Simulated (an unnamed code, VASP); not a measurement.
## Two plane-wave programs on Bi2Se3

```
Bi Se
1.0
     2.08021    1.20101   10.12523
    -2.08021    1.20101   10.12523
     0.00000   -2.40202   10.12523
Bi Se
2 3
Cartesian
  0.0000 0.0000 18.3217
  0.0000 0.0000 12.0540
  0.0000 0.0000 23.7900
  2.0802 1.2010 10.1252
  0.0000 0.0000 6.5857
```

Alike in both runs: task single point; functional r2SCAN; k mesh 6 × 6 × 6; occupations gaussian, width 0.1 eV; no spin polarisation.

```csv
,VASP,unnamed code
version,VASP 6.6.1,unnamed code
potentials or method,"VASP PAW PBE potentials, release 64 (Bi_d, Se)","scalar-relativistic, plane waves, PAW"
plane-wave cutoff (eV),550,500
valence electrons in the cell,48,78
```

```tsv
	VASP	unnamed code	unnamed code less VASP
gap on the k mesh at the Fermi level (eV)	0.79	0.79	+0.003
least direct gap on the mesh (eV)	0.79	0.79	+0.003
pressure (GPa)	-0.8	-0.9	-0.02
traceless stress, the component that is largest in VASP (GPa)	-0.33	-0.33	-0.003
rms of the force components (eV/Å)	0.209	0.215	+0.0057
```

VASP's potentials were made for PBE, not for r2SCAN. Atom by atom the forces differ by 0.006 eV/Å (rms over components). VASP's potentials hold 48 valence electrons a cell and the unnamed code's 78, so a difference there can come from the potentials and not from the codes.

Neither program's run includes spin-orbit coupling.

How long it took:

- unnamed code: 7.1 s of wall time on 4 threads of an AMD EPYC 7R43 (Zen 3), started by `dft run input.yaml --threads 4 --pin off --max-ram 6144MiB --backend cpu --events-out ev --progress --plain --runs-dir out`.

Each run was timed once on a shared host, so it is rough. A run may also have computed things that aren't shown. The unnamed code was a development build.
